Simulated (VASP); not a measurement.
**Mn: single point with PBE**

Crystal: Mn.

```
Mn
1.0
    -1.54858    1.54858    1.54858
     1.54858   -1.54858    1.54858
     1.54858    1.54858   -1.54858
Mn
1
Direct
  0.00000 0.00000 0.00000
```

```yaml
Program: VASP 6.6.1
Task: single point
Functional: PBE
Potentials_or_basis: VASP PAW PBE potentials, release 64 (Mn_pv)
Cutoff: 500 eV
k_mesh: 8 × 8 × 8, shifted
Occupations: tetrahedron
Spin: no spin polarisation
Dipole_correction: no
Further_INCAR_settings: ALGO = Normal; EDIFF = 1e-06; NBANDS = 12
```

- Pressure: -42.3 GPa

Levels at points of the mesh, in eV from the Fermi level:
| k point | band 2 | band 3 | band 4 | band 5 | band 6 | band 7 | band 8 | band 9 | band 10 | band 11 |
| --- | --- | --- | --- | --- | --- | --- | --- | --- | --- | --- |
| (0.06, 0.06, 0.06) | -48.03 | -48.03 | -6.27 | -1.22 | -1.22 | -0.56 | 0.15 | 0.15 | 18.18 | 18.18 |

Wall time 3.5 s on 1 thread of AMD EPYC 9R45 96-Core Processor (Zen 5) (shared host), peak memory 0.09 GiB.

Caveat: the run has no spin polarisation. Spin polarisation is off, so any magnetic state and its effect on volume and gap are missing.
